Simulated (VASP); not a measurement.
A run of VASP 6.6.1 is set up as follows.

Contents of INCAR:

```
SYSTEM = V2N3
PREC = Accurate ; ENCUT = 600
EDIFF = 1E-7 ; ISMEAR = 0
SIGMA = 0.1 ; LREAL = .FALSE.
LASPH = .TRUE. ; NELM = 80
ALGO = Normal ; ISIF = 4
LWAVE = .FALSE. ; LCHARG = .FALSE.
GGA = PS ; IBRION = 2
NSW = 50 ; EDIFFG = -0.01
```

The input KPOINTS:

```
regular mesh
0
G
  12 12 6
  0 0 0
```

Contents of POSCAR:

```
V2N3
1.0
    2.8394081363      0.0000000000      0.0000000000
   -1.4197040682      2.4589995778      0.0000000000
    0.0000000000      0.0000000000      6.2951990905
V N
2 3
Direct
    0.6666666667      0.3333333333      0.3020679443
    0.3333333333      0.6666666667      0.6979320557
    0.0000000000      0.0000000000      0.5000000000
    0.0000000000      0.0000000000      0.1072617286
    0.0000000000      0.0000000000      0.8927382714
```

Potentials or basis: VASP PAW PBE potentials, release 64 (V_sv, N).

Run with:

```sh
$ cat potpaw_PBE.64/V_sv/POTCAR potpaw_PBE.64/N/POTCAR > POTCAR
$ mpirun -np 1 vasp_std > vasp.out
```

Task: What does it give for the band gap on the k mesh?

Result: Zero (an odd number of electrons rules out a gap without spin polarisation).

Forces on the atoms (eV/Å):
```
V    0.000  0.000 -0.002
V    0.000  0.000  0.002
N    0.000  0.000  0.000
N    0.000  0.000  0.002
N    0.000  0.000 -0.002
```

Caveat: the PAW data sets were made with another functional, which shifts forces and pressure a little; the run has no spin polarisation. With open d or f shells a metallic result of PBEsol can be an artefact of self-interaction; +U or a hybrid may open a gap.

The PBEsol cell relaxation behind this (5 atoms in its input) took 3.5 min of wall time on one MPI rank of Intel Xeon 6975P-C (Granite Rapids). The host was shared with other jobs, which can slow a run.
